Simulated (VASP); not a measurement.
Set up this calculation in VASP 6.6.1, as the native input.

```yaml
Task: single point
Functional: PBEsol
Potentials_or_basis: VASP PAW PBE potentials, release 64 (Cr_pv)
Cutoff: 520 eV
k_mesh: 20 × 20 × 20
Occupations: gaussian, width 0.1 eV
Spin: no spin polarisation
Dipole_correction: no
Further_INCAR_settings: ALGO = Normal; EDIFF = 1e-06; NBANDS = 12
```

The structure of Cr lies in POSCAR:

```
Cr
1.0
   -1.3483870362      1.3483870362      1.3483870362
    1.3483870362     -1.3483870362      1.3483870362
    1.3483870362      1.3483870362     -1.3483870362
Cr
1
Direct
    0.0000000000      0.0000000000      0.0000000000
```

This cell differs from its parent crystal: volume scaled by 0.88.

One way to write it, as run:

INCAR

```
SYSTEM = Cr
  ALGO = Normal
  EDIFF = 1E-6
  ENCUT = 520
  GGA = PS
  ISIF = 2
  ISMEAR = 0
  LASPH = .TRUE.
  LCHARG = .FALSE.
  LREAL = .FALSE.
  LWAVE = .FALSE.
  NBANDS = 12
  NELM = 60
  PREC = Accurate
  SIGMA = 0.1
```

KPOINTS

```
k-points
0
G
  20 20 20
  0 0 0
```

Potentials or basis: VASP PAW PBE potentials, release 64 (Cr_pv).

Command:

```sh
$ cat potpaw_PBE.64/Cr_pv/POTCAR > POTCAR
$ mpirun -np 1 vasp_std > vasp.out
```

Results of the run:

```
Pressure               : 46.5 GPa
Band gap on the k mesh : zero (band 6 reaches 16.43 eV, above the bottom of band 7 at 12.18 eV)
```

Caveat: the PAW data sets were made with another functional, which shifts forces and pressure a little; the run has no spin polarisation.

Run time: 9 s on 1 thread of Intel(R) Xeon(R) 6975P-C (Granite Rapids), on a shared host, peak memory 0.14 GiB.
